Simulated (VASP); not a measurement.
Runs of VASP 6.6.1 on HfN. The structure is that of space group Fm-3m (No. 225), or close to it. The cells are those of the table. 

```csv
cell,k mesh,gap on the mesh (eV),pressure (GPa)
"a = 3.160 Å, angles 60.0°, 2 atoms",16 × 16 × 16,none,-1.3
"a = 3.190 Å, angles 60.0°, 2 atoms",8 × 8 × 8,none,(a)
"a = 3.062 Å, angles 60.0°, 2 atoms",16 × 16 × 16,none,33.7
"a = 3.252 Å, angles 60.0°, 2 atoms",16 × 16 × 16,none,-22.9
```

Alike in all rows: task single point; level LDA; potentials or basis VASP PAW LDA potentials, release 64 (Hf_pv, N); no spin polarisation; cutoff (eV) 600; smearing gaussian 0.1 eV.

**Question.** Estimate the missing entries.

**Answer.** (a) -9.3.

Caveats: spin-orbit coupling is left out, which moves the levels of the heavy elements; an odd number of electrons without spin polarisation forces a metal; a magnetic or distorted state may lie lower; the cell stands under tension (at least some runs); the cell stands under pressure (at least some runs).

A k mesh can miss the band edges, and the runs leave out spin-orbit coupling on Hf.

A gap of «none» marks levels without a gap at the run's occupations.

Cost: 4 timed runs behind this (LDA single point; inputs of 2 atoms) took 20 to 52 s of wall time each, on one MPI rank of Intel Xeon (Emerald Rapids) or Intel Xeon 8481C. Launch command: `mpirun -np 1 vasp_std > vasp.out`. The hosts were shared with other jobs, which can slow a run.
